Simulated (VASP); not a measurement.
Runs of VASP 6.6.1 on TePdS. The cell holds a slab with vacuum, 3 atoms: a = 3.989 Å, b = 3.989 Å, c = 30.655 Å, α = 90.00°, β = 90.00°, γ = 120.00°. 

```csv
level,potentials or basis,gap on the mesh (eV),largest force (eV/Å)
LDA,"VASP PAW LDA potentials, release 64 (Pd, S, Te)",0.22,0.45
PBE,"VASP PAW PBE potentials, release 64 (Pd, S, Te)",0.20,0.31
PBEsol,"VASP PAW PBE potentials, release 64 (Pd, S, Te)",0.19,0.21
r2SCAN,"VASP PAW PBE potentials, release 64 (Pd, S, Te)",(a),0.01
```

Alike in all rows: task single point; no spin polarisation; cell as given; k mesh 6 × 6 × 1; cutoff (eV) 520; smearing gaussian 0.01 eV.

Q: Estimate the missing entries.

A: (a) 0.13.

Caveats: spin-orbit coupling is left out, which moves the levels of the heavy elements; the PAW data sets were made with another functional, which shifts forces and pressure a little (at least some runs).

A k mesh can miss the band edges, and the runs leave out spin-orbit coupling on Pd, Te.

Wall-clock times with 3 atoms in the input: LDA single point, 6.3 min; PBEsol single point, 7.9 min; PBE single point, 8.3 min; r2SCAN single point, 27 min. They ran on one MPI rank of Intel Xeon 8259CL. Each time covers all that its run computed. The hosts were shared, so the times are rough.
